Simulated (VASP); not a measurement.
Input of a VASP 6.6.1 run:

File POSCAR:

```
MgO
1.0
    2.8800436140      0.0000000000      0.0000000000
   -1.4400218070      2.4941909337      0.0000000000
    0.0000000000      0.0000000000      2.6294589257
Mg O
1 1
Direct
    0.0000000000      0.0000000000      0.0000000000
    0.3333333333      0.6666666667      0.5000000000
```

Contents of INCAR.step1:

```
SYSTEM = MgO
  PREC = Accurate
  ENCUT = 520
  EDIFF = 1E-5
  ISMEAR = -1
  SIGMA = 0.05
  LREAL = .False.
  LASPH = .True.
  NELM = 80
  ALGO = Normal
  ISIF = 2
  LWAVE = .True.
  GGA = PE
  NBANDS = 11
```

Contents of INCAR.step2:

```
SYSTEM = MgO
  PREC = Accurate
  ENCUT = 520
  EDIFF = 1E-6
  ISMEAR = -1
  SIGMA = 0.05
  LREAL = .False.
  LASPH = .True.
  NELM = 80
  ALGO = Normal
  ISIF = 2
  LWAVE = .False.
  LCHARG = .True.
  GGA = PS
  LHFCALC = .True.
  AEXX = 0.25
  PRECFOCK = Normal
  LELF = .True.
  LVHAR = .True.
  ISTART = 1
  NBANDS = 11
```

KPOINTS

```
Automatic mesh
0
Gamma
  5 5 5
  0 0 0
```

Potentials or basis: VASP PAW PBE potentials, release 64 (Mg, O).

Command:

```bash
$ cat potpaw_PBE.64/Mg/POTCAR potpaw_PBE.64/O/POTCAR > POTCAR
$ cp INCAR.step1 INCAR
$ mpirun -np 1 vasp_std > vasp.out
$ cp INCAR.step2 INCAR
$ mpirun -np 1 vasp_std > vasp.out
```

(1) Estimate the pressure.

(2) What does it give for the band gap on the k mesh?

Results:

(1) -0.3 GPa.

(2) 5.80 eV (least direct gap 6.23 eV).

Caveat: the k points lie up to 0.50 Å⁻¹ apart; the PAW data sets were made with another functional, which shifts forces and pressure a little.

Time and hardware: the VASP run behind this (2 atoms in its input) needed 2.9 min (wall time) on one MPI rank of AMD EPYC 7R13 (Zen 3). The host was shared with other jobs.
